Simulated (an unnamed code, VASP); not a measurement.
SnS2: VASP beside the unnamed code

Contents of INCAR:

```
SYSTEM = SnS2
ALGO = Normal ; DIPOL = 0.5 0.5 0.500
EDIFF = 1E-6 ; ENCUT = 400
GGA = PE ; GGA_COMPAT = .FALSE.
IDIPOL = 3 ; ISIF = 2
ISMEAR = 0 ; IVDW = 12
LASPH = .TRUE. ; LCHARG = .FALSE.
LDIPOL = .TRUE. ; LREAL = .FALSE.
LWAVE = .FALSE. ; NBANDS = 20
NELM = 120 ; NELMDL = -8
PREC = Accurate ; SIGMA = 0.02
```

Contents of KPOINTS:

```
k-points
0
G
  9 9 1
  0 0 0
```

The input POSCAR:

```
SnS2
1.0
    3.5910000000      0.0000000000      0.0000000000
   -1.7955000000      3.1098972250      0.0000000000
    0.0000000000      0.0000000000     31.9155374534
S Sn
2 1
Direct
    0.0000000000      0.0000000000      0.4571355553
    0.6666666667      0.3333333333      0.5428931586
    0.3333333333      0.6666666667      0.5000146772
```

Input for the unnamed code:

```yaml
crystal:
  lattice:
    - [3.591, 0.0, 0.0]
    - [-1.7955, 3.109897225, 0.0]
    - [0.0, 0.0, 31.9155374534]
  atoms:
    - { symbol: S, position: [0.0, 0.0, 0.4571355553] }
    - { symbol: Sn, position: [0.3333333333, 0.6666666667, 0.5000146772] }
    - { symbol: S, position: [0.6666666667, 0.3333333333, 0.5428931586] }
  periodic: [true, true, false]
basis:
  ecutwfc: 420
kpoints:
  mp_grid: { grid: [9, 9, 1] }
hamiltonian:
  xc: pbe
  dispersion: d3bj
scf:
  occupations: { method: gaussian, width: 0.02 }
output:
  forces: true
  stress: true
  eigenvalues: true
```

Alike in both runs: task single point; functional PBE; dispersion D3(BJ); k mesh 9 × 9 × 1; occupations gaussian, width 0.02 eV; no spin polarisation.

|  | VASP | unnamed code |
| --- | --- | --- |
| version | VASP 6.6.1 | unnamed code |
| potentials or method | VASP PAW PBE potentials, release 64 (S, Sn_d), cutoff 400 eV | scalar-relativistic, plane waves, PAW |
| valence electrons in the cell | 26 | 26 |

VASP gave:

```
gap on the k mesh at the Fermi level (eV) : 2.04
least direct gap on the mesh (eV)         : 2.22
rms of the force components (eV/Å)        : 0.842
```

Problem. What did the unnamed code give for the same quantities?

Solution. gap on the k mesh at the Fermi level (eV): 2.04; least direct gap on the mesh (eV): 2.22; rms of the force components (eV/Å): 0.844.

The unnamed code's warnings: structure snapped to symmetry.

How long it took:

|  | VASP | unnamed code |
| --- | --- | --- |
| wall time | not given | 4.3 s |
| run on | 1 core | 1 thread |
| processor | Intel Xeon 6975P-C (Granite Rapids) | Intel Xeon Platinum 8488C (Sapphire Rapids) |
| launch command | `mpirun -np 1 vasp_std > vasp.out` | `dft run input.yaml --threads 1 --pin off --max-ram 3072MiB --backend cpu --events-out ev --progress --plain --runs-dir out` |

Each time is that of a single run on a host shared with other jobs, which can slow it. A time includes anything else that the run computed. The unnamed code was a development build. These times show the scale of the cost.
